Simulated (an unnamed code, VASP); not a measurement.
# WSe2: VASP beside the unnamed code

```
Se W
1.0
     3.28200    0.00000    0.00000
    -1.64100    2.84230    0.00000
     0.00000    0.00000   43.46000
Se W
4 2
Direct
  0.66667 0.33333 0.20771
  0.66667 0.33333 0.28525
  0.33333 0.66667 0.35511
  0.33333 0.66667 0.43265
  0.33333 0.66667 0.24649
  0.66667 0.33333 0.39387
```

Alike in both runs: functional PBE; dispersion D3(BJ); k mesh 12 × 12 × 1; occupations gaussian, width 0.02 eV; no spin polarisation.

The unnamed code relaxed the structure, and its values are those at the end. VASP's run is a single point on that final structure, the one shown.

|  | VASP | unnamed code |
| --- | --- | --- |
| version | VASP 6.6.1 | unnamed code |
| potentials or method | VASP PAW PBE potentials, release 64 (Se, W_sv) | scalar-relativistic, plane waves, PAW |
| plane-wave cutoff (eV) | 520 | 420 |
| valence electrons in the cell | 52 | 92 |

```csv
,VASP,unnamed code,unnamed code less VASP
gap on the k mesh at the Fermi level (eV),1.28,1.29,+0.004
least direct gap on the mesh (eV),1.62,1.63,+0.003
rms of the force components (eV/Å),0.022,0.000,-0.0218
```

VASP's potentials hold 52 valence electrons a cell and the unnamed code's 92, so a difference there can come from the potentials and not from the codes. The unnamed code's warnings: slab cell height set, xc potential rough in thin density.

Neither program's run includes spin-orbit coupling.

Time and hardware:

- unnamed code: 12 s of wall time on 8 threads of an AMD EPYC 7R43 (Zen 3), started by `dft run input.yaml --threads 8 --pin off --max-ram 32768MiB --backend cpu --events-out ev --progress --plain --runs-dir out`.

Each time is that of a single run on a shared host, so it is rough. The unnamed code's time covers its whole relaxation, of 4 steps. The unnamed code was a development build.
